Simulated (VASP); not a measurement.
Set up this calculation in VASP 6.6.1, as the native input.

```yaml
Task: single point
Functional: HSE06
Potentials_or_basis: VASP PAW PBE potentials, release 64 (Mg, Cd, Te)
Cutoff: 520 eV
k_mesh: 6 × 6 × 2
Occupations: gaussian, width 0.02 eV
Spin: no spin polarisation
Dipole_correction: no
Grid_for_exact_exchange_PRECFOCK: Fast
Further_INCAR_settings: ALGO = Normal; EDIFF = 1e-06; NBANDS = 26
Share_of_exact_exchange: 0.25
Screening_parameter: 0.2079 1/Å
```

The system is Mg2CdTe3.

```
CELL_PARAMETERS angstrom
4.63322 0.00000 0.00000
-2.31661 4.01249 0.00000
0.00000 0.00000 11.31629
ATOMIC_POSITIONS crystal
Mg 0.33333 0.66667 0.99940
Mg 0.66667 0.33333 0.66925
Cd 0.00000 0.00000 0.33209
Te 0.00000 0.00000 0.07917
Te 0.66667 0.33333 0.42020
Te 0.33333 0.66667 0.74989
```

One way to write it, as run:

POSCAR

```
Mg2CdTe3
1.0
    4.6332198300      0.0000000000      0.0000000000
   -2.3166099150      4.0124860741      0.0000000000
    0.0000000000      0.0000000000     11.3162888000
Mg Cd Te
2 1 3
Direct
    0.3333333333      0.6666666667      0.9993960000
    0.6666666667      0.3333333333      0.6692520000
    0.0000000000      0.0000000000      0.3320900000
    0.0000000000      0.0000000000      0.0791730000
    0.6666666667      0.3333333333      0.4201980000
    0.3333333333      0.6666666667      0.7498910000
```

INCAR.step1

```
SYSTEM = Mg2CdTe3
ALGO     = Normal         ! electronic algorithm
EDIFF    = 1E-5           ! SCF threshold, eV
ENCUT    = 520            ! plane-wave cutoff, eV
GGA      = PE             ! functional
ISIF     = 2              ! what is computed and relaxed
ISMEAR   = 0              ! smearing method
KPAR     = 4            
LASPH    = .True.         ! aspherical terms in the spheres
LCHARG   = .False.        ! write CHGCAR
LREAL    = .False.        ! projectors in reciprocal space
LWAVE    = .True.         ! write WAVECAR
NBANDS   = 26             ! bands
NELM     = 80             ! most SCF steps
PREC     = Accurate       ! precision mode
SIGMA    = 0.02           ! smearing width, eV
```

INCAR.step2

```
SYSTEM = Mg2CdTe3
ALGO     = Normal         ! electronic algorithm
EDIFF    = 1E-6           ! SCF threshold, eV
ENCUT    = 520            ! plane-wave cutoff, eV
GGA      = PE             ! functional
HFSCREEN = 0.2079         ! screening, 1/A
ISIF     = 2              ! what is computed and relaxed
ISMEAR   = 0              ! smearing method
ISTART   = 1            
KPAR     = 4            
LASPH    = .True.         ! aspherical terms in the spheres
LCHARG   = .False.        ! write CHGCAR
LHFCALC  = .True.         ! exact exchange
LREAL    = .False.        ! projectors in reciprocal space
LWAVE    = .False.        ! write WAVECAR
NBANDS   = 26             ! bands
NELM     = 80             ! most SCF steps
PREC     = Accurate       ! precision mode
PRECFOCK = Fast         
SIGMA    = 0.02           ! smearing width, eV
```

KPOINTS

```
k-points
0
Gamma
  6 6 2
  0 0 0
```

Potentials or basis: VASP PAW PBE potentials, release 64 (Mg, Cd, Te).

Run with:

```sh
$ cat potpaw_PBE.64/Mg/POTCAR potpaw_PBE.64/Cd/POTCAR potpaw_PBE.64/Te/POTCAR > POTCAR
$ cp INCAR.step1 INCAR
$ mpirun -np 4 vasp_std > vasp.out
$ cp INCAR.step2 INCAR
$ mpirun -np 4 vasp_std > vasp.out
```

Results of the run:

```yaml
Pressure: -0.9 GPa
Largest_force: 0.011 eV/Å
Band_gap_on_the_k_mesh: 2.21 eV
```

Caveat: the PAW data sets were made with another functional, which shifts forces and pressure a little; spin-orbit coupling is left out, which moves the levels of the heavy elements.

Run time: 39 min on 4 MPI ranks on Intel(R) Xeon(R) Platinum 8259CL CPU @ 2.50GHz (Skylake/Cascade Lake), on a shared host, peak memory 0.52 GiB a rank.
